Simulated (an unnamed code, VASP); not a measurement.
# Two plane-wave programs on InSe

```
In Se
1.0
     1.64238    0.00000   -4.80226
     0.00000    4.10110    0.00000
    10.64531    0.00000    2.72765
In Se
4 4
Direct
  0.68507 0.00000 0.38817
  0.98507 0.50000 0.88817
  0.91493 0.00000 0.61183
  0.61493 0.50000 0.11183
  0.92856 0.00000 0.16184
  0.22856 0.50000 0.66184
  0.67144 0.00000 0.83816
  0.37144 0.50000 0.33816
```

Alike in both runs: task single point; functional r2SCAN; k mesh 5 × 7 × 3; occupations gaussian, width 0.05 eV; no spin polarisation.

|  | VASP | unnamed code |
| --- | --- | --- |
| version | VASP 6.6.1 | unnamed code |
| potentials or method | VASP PAW PBE potentials, release 64 (In_d, Se) | scalar-relativistic, plane waves, PAW |
| plane-wave cutoff (eV) | 520 | 500 |
| valence electrons in the cell | 76 | 116 |

The unnamed code gave:

```
gap on the k mesh at the Fermi level (eV)                     : none
pressure (GPa)                                                : 1.1
traceless stress, the component that is largest in VASP (GPa) : 1.35
rms of the force components (eV/Å)                            : 0.208
```

Q: What did VASP give for the same quantities?

A: gap on the k mesh at the Fermi level (eV): none; pressure (GPa): 1.3; traceless stress, the component that is largest in VASP (GPa): 1.37; rms of the force components (eV/Å): 0.216.

VASP's potentials were made for PBE, not for r2SCAN. Atom by atom the forces differ by 0.017 eV/Å (rms over components). A gap of «none» marks a metal or a gap that the smearing closes. VASP's potentials hold 76 valence electrons a cell and the unnamed code's 116, so a difference there can come from the potentials and not from the codes.

Time and hardware:

- unnamed code: 42 s of wall time on 2 threads of an Intel Xeon Platinum 8259CL (Skylake/Cascade Lake), started by `dft run input.yaml --threads 2 --pin off --max-ram 5120MiB --backend cpu --events-out ev --progress --plain --runs-dir out`.

Each time is that of a single run on a shared host, so it is rough. A run may also have computed things that aren't shown. The unnamed code was a development build. These times show the scale of the cost.
